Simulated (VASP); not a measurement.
# LiH12ClO6 in VASP: further runs, part 2 of 2

VASP 6.6.1. Earlier steps stand in the parts before.

## 3. Single point, PBE

INCAR reads:

```
SYSTEM = LiH12ClO6
PREC = Accurate ; ENCUT = 650
EDIFF = 1E-6 ; ISMEAR = -1
SIGMA = 0.02 ; LREAL = .FALSE.
LASPH = .TRUE. ; NELM = 120
ALGO = Normal ; ISIF = 2
LWAVE = .FALSE. ; LCHARG = .TRUE.
GGA = PE ; LELF = .TRUE.
LVHAR = .TRUE. ; NBANDS = 45
GGA_COMPAT = .FALSE.
```

KPOINTS reads:

```
regular mesh
0
G
  1 1 1
  0 0 0
```

POSCAR reads:

```
LiH12ClO6
1.0
    6.0731780000      0.0000000000      0.0000000000
    0.0000000000      6.0731780000      0.0000000000
    0.0000000000      0.0000000000      6.0731780000
O H Li Cl
6 12 1 1
Direct
    0.7523737984      0.3473963714      0.1738463783
    0.4014372706      0.3593341081      0.7279714179
    1.0482979422      0.7003088004      0.9400679512
    0.6499891819      0.8747150174      0.1321054644
   -0.0575481239      0.9148422786      0.4837994210
    0.8453399522      0.3611288851      0.5814912720
    0.6259655159      0.4370693564      0.1699275075
    0.6928003757      0.2598968777      0.3168192995
    0.4256749926      0.4080565398      0.5667049443
    0.4639910110      0.4894307396      0.8096749346
    1.0599063620      0.6100595109      1.0685838617
    1.0191863305      0.8229958022      1.0410200393
    0.5502555664      1.0027863501      0.1478303452
    0.6137478599      0.8512841218      0.2900458376
    0.0236778833      1.0482650105      0.4965275182
    0.0702926870      0.7964363962      0.4677122917
    0.7825721558      0.4990138606      0.6656481993
    0.7582850363      0.2397426850      0.6737658603
    0.1113585013      0.4079412788      0.7547284140
    0.3168686971      0.6010362285      0.3719469444
```

Potentials or basis: VASP PAW PBE potentials, release 64 (O, H, Li_sv, Cl).

Launch:

```sh
> cat potpaw_PBE.64/O/POTCAR potpaw_PBE.64/H/POTCAR potpaw_PBE.64/Li_sv/POTCAR potpaw_PBE.64/Cl/POTCAR > POTCAR
> mpirun -np 1 vasp_gam > vasp.out
```

OUTCAR:

```text
SYSTEM = LiH12ClO6
   PREC = Accurate
   ENCUT = 650
   EDIFF = 1E-6
   ISMEAR = -1
   LREAL = .FALSE.
   LASPH = .TRUE.
   NELM = 120
   ISIF = 2
   GGA = PE

 ion  position               nearest neighbor table
   1  0.752  0.347  0.174-   7 0.94   8 1.08
   2  0.401  0.359  0.728-  10 1.01   9 1.03  19 1.79
   3  0.048  0.700  0.940-  11 0.96  12 0.98  19 2.14
   4  0.650  0.875  0.132-  13 0.99  14 0.99
   5  0.942  0.915  0.484-  15 0.95  16 1.06
   6  0.845  0.361  0.581-  17 1.05  18 1.07  19 1.95
   7  0.626  0.437  0.170-   1 0.94
   8  0.693  0.260  0.317-   1 1.08
   9  0.426  0.408  0.567-   2 1.03
  10  0.464  0.489  0.810-   2 1.01
  11  0.060  0.610  0.069-   3 0.96
  12  0.019  0.823  0.041-   3 0.98
  13  0.550  0.003  0.148-   4 0.99
  14  0.614  0.851  0.290-   4 0.99
  15  0.024  0.048  0.497-   5 0.95
  16  0.070  0.796  0.468-   5 1.06
  17  0.783  0.499  0.666-   6 1.05
  18  0.758  0.240  0.674-   6 1.07
  19  0.111  0.408  0.755-   2 1.79   6 1.95   3 2.14
  20  0.317  0.601  0.372-

  LATTYP: Found a simple cubic cell.
 ALAT       =     6.0731780000

  Lattice vectors:

 A1 = (   6.0731780000,   0.0000000000,   0.0000000000)
 A2 = (   0.0000000000,   6.0731780000,   0.0000000000)
 A3 = (   0.0000000000,   0.0000000000,   6.0731780000)

Analysis of symmetry for initial positions (statically):
=====================================================================
 Subroutine PRICEL returns:
 Original cell was already a primitive cell.

 Routine SETGRP: Setting up the symmetry group for a
 simple cubic supercell.

 Subroutine GETGRP returns: Found  1 space group operations
 (whereof  1 operations were pure point group operations)
 out of a pool of 48 trial point group operations.

The static configuration has the point symmetry C_1 .
[... 144 lines left out ...]
     AMIX     =   0.40;   BMIX     =  1.00
     AMIX_MAG =   1.60;   BMIX_MAG =  1.00
  volume/ion in A,a.u.               =      11.20        75.58
  Fermi-wavevector in a.u.,A,eV,Ry     =   1.043442  1.971819 14.813621  1.088770
  Thomas-Fermi vector in A             =   2.178151
   LORBIT       =      0    0 simple, 1 ext, 2 COOP (PROOUT), +10 PAW based schemes
   GGA     = PE    functional components
   LHFCALC =     F    Hartree Fock is set to
   AEXX    =    0.0000 exact exchange contribution
   IVDW    =     0    specifies the selected vdW correction
   LEPSILON=     F    determine dielectric tensor
   LRPA    =     F    only Hartree local field effects (RPA)
 non-spin polarized calculation
  energy-cutoff  :      650.00
  volume of cell :      224.00
 maximum number of plane-waves:      4193
 NGX is ok and might be reduce to    50

 number of electron      57.9999994 magnetization

 Free energy of the ion-electron system (eV)
  ---------------------------------------------------
  ext. energy  EPLUGINS =         0.00000000
  ---------------------------------------------------
  free energy    TOTEN  =       -91.23312068 eV

  energy without entropy =      -91.23312068  energy(sigma->0) =      -91.23312068

 E-fermi :  -1.7234     XC(G=0):  -6.9113

 val. band max:       -2.2521709953   @ k =   0.0000   0.0000   0.0000
 cond. band min:       1.0384162060   @ k =   0.0000   0.0000   0.0000
 fundamental gap:      3.2905872013
 Fermi energy:        -1.7234030223

 k-point     1 :       0.0000    0.0000    0.0000
  band No.  band energies     occupation
      1     -46.5107      2.00000
      2     -22.3152      2.00000
      3     -22.0351      2.00000
      4     -21.9647      2.00000
      5     -21.1585      2.00000
      6     -20.9017      2.00000
[... 33 lines left out ...]
     40       6.9144      0.00000
     41       7.3783      0.00000
 [bands above 41 left out]

------------------------ aborting loop because EDIFF is reached ----------------------------------------

  FORCE on cell =-STRESS in cart. coord.  units (eV):
  Direction    XX          YY          ZZ          XY          YZ          ZX
  --------------------------------------------------------------------------------------
  -------------------------------------------------------------------------------------
  Total        1.7752347      0.6234396      1.4029100     -1.7389779     -4.0764847      5.5881810
  in kB       12.6975032      4.4591999     10.0344218    -12.4381733    -29.1573715     39.9698960
  external PRESSURE =       9.0637083 kB  Pullay stress =       0.0000000 kB

 VOLUME and BASIS-vectors are now :
 -----------------------------------------------------------------------------
  energy-cutoff  :      650.00
  volume of cell :      224.00
      direct lattice vectors                 reciprocal lattice vectors
     6.073178000  0.000000000  0.000000000     0.164658437  0.000000000  0.000000000
     0.000000000  6.073178000  0.000000000     0.000000000  0.164658437  0.000000000
     0.000000000  0.000000000  6.073178000     0.000000000  0.000000000  0.164658437

 POSITION                                       TOTAL-FORCE (eV/Angst)
 -----------------------------------------------------------------------------------
      4.56930      2.10980      1.05580        -0.594964     -2.951078      2.383636
      2.43800      2.18230      4.42110         1.564145      0.357637      1.069818
      0.29332      4.25310      5.70920         0.034063      0.208310     -0.073149
      3.94750      5.31230      0.80230        -1.586104      1.190381      1.296962
      5.72368      5.55600      2.93820         1.277757     -2.241344     -0.078707
      5.13390      2.19320      3.53150        -2.124405      0.082558      4.415286
[... 12 lines left out ...]
      0.67630      2.47750      4.58360        -0.464401      0.566724     -0.069182
      1.92440      3.65020      2.25890        -0.293798      0.303230     -0.803298
 -----------------------------------------------------------------------------------
    total drift:                                0.000315     -0.000635      0.001376

  FREE ENERGIE OF THE ION-ELECTRON SYSTEM (eV)
  ---------------------------------------------------
  free  energy   TOTEN  =       -91.2331206782 eV

  energy  without entropy=      -91.2331206782  energy(sigma->0) =      -91.23312068
```

stdout:

```text
POSCAR found type information on POSCAR O H LiCl
 POSCAR found :  4 types and      20 ions
 scaLAPACK will be used
 -----------------------------------------------------------------------------
|                                                                             |
|                                                                             |
|     You have a (more or less) 'large supercell' and for larger cells it     |
|     might be more efficient to use real-space projection operators.         |
|     Therefore, try LREAL= Auto in the INCAR file.                           |
|     Mind: For very accurate calculation, you might also keep the            |
|     reciprocal projection scheme (i.e. LREAL=.FALSE.).                      |
|                                                                             |
 -----------------------------------------------------------------------------

 LDA part: xc-table for (Slater+PW92), standard interpolation
 POSCAR, INCAR and KPOINTS ok, starting setup
 FFT: planning ... GRIDC
 FFT: planning ... GRID_SOFT
 FFT: planning ... GRID
 WAVECAR not read
 entering main loop
```

Wall time 34 s (1 thread of Intel Xeon 8481C, shared host); peak memory 0.35 GiB.

What came out:

- Free energy: -91.2331 eV
- Pressure: 0.9 GPa
- Largest force: 4.900 eV/Å

Forces in eV/Å, atoms in the order of the input:
```
O   -0.595 -2.951  2.384
O    1.564  0.358  1.070
O    0.034  0.208 -0.073
O   -1.586  1.190  1.297
O    1.278 -2.241 -0.079
O   -2.124  0.083  4.415
H   -1.384  1.840 -0.547
H    2.115  1.481 -2.863
H   -0.536  0.023  0.768
H   -0.556 -1.039 -0.415
H    0.357 -1.859  0.966
H   -0.540  1.002 -1.012
H    0.433  0.153 -1.820
H    1.096 -1.478 -0.253
H    0.490  0.883 -0.049
H   -1.663  1.495  0.206
H    1.039 -1.738 -1.622
H    1.336  1.722 -1.502
Li  -0.464  0.567 -0.069
Cl  -0.294  0.303 -0.803
```

Levels at points of the mesh, in eV from the Fermi level:
```
           k point  band 25  band 26  band 27  band 28  band 29  band 30  band 31  band 32  band 33  band 34
(0.00, 0.00, 0.00)    -1.62    -1.38    -1.29    -1.02    -0.53     2.76     5.58     6.22     6.29     6.77
```

Caveat: the k points lie up to 1.03 Å⁻¹ apart, too coarse for converged energies, forces and pressures.
